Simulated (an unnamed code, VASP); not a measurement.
## Two plane-wave programs on Al

```xyz
1
Lattice="0.0000 2.0004 2.0004 2.0004 0.0000 2.0004 2.0004 2.0004 0.0000" Properties=species:S:1:pos:R:3 pbc="T T T"
Al    0.0000    0.0000    0.0000
```

Alike in both runs: task single point; functional PBE; k mesh 18 × 18 × 18; occupations gaussian, width 0.1 eV; no spin polarisation.

|  | VASP | unnamed code |
| --- | --- | --- |
| version | VASP 6.6.1 | unnamed code |
| potentials or method | VASP PAW PBE potentials, release 64 (Al) | scalar-relativistic, plane waves |
| plane-wave cutoff (eV) | 500 | 544 |
| valence electrons in the cell | 3 | 3 |

```tsv
	VASP	unnamed code	unnamed code less VASP
gap on the k mesh at the Fermi level (eV)	none	none	-
pressure (GPa)	2.4	2.5	+0.05
```

A gap of «none» marks a metal or a gap that the smearing closes. The functional is the same, so the differences come from potentials, cutoffs and numerics.

Run times:

|  | VASP | unnamed code |
| --- | --- | --- |
| wall time | not given | 0.8 s |
| run on | 1 core | 4 threads |
| processor | Intel Xeon (Emerald Rapids) | Arm Neoverse N1 |
| launch command | `mpirun -np 1 vasp_std > vasp.out` | `dft run input.yaml --threads 4 --pin off --max-ram 10240MiB --backend cpu --events-out ev --progress --plain --runs-dir out` |

Each time is that of a single run on a host shared with other jobs, which can slow it. A time includes anything else that the run computed. The unnamed code was a development build. These times show the scale of the cost.
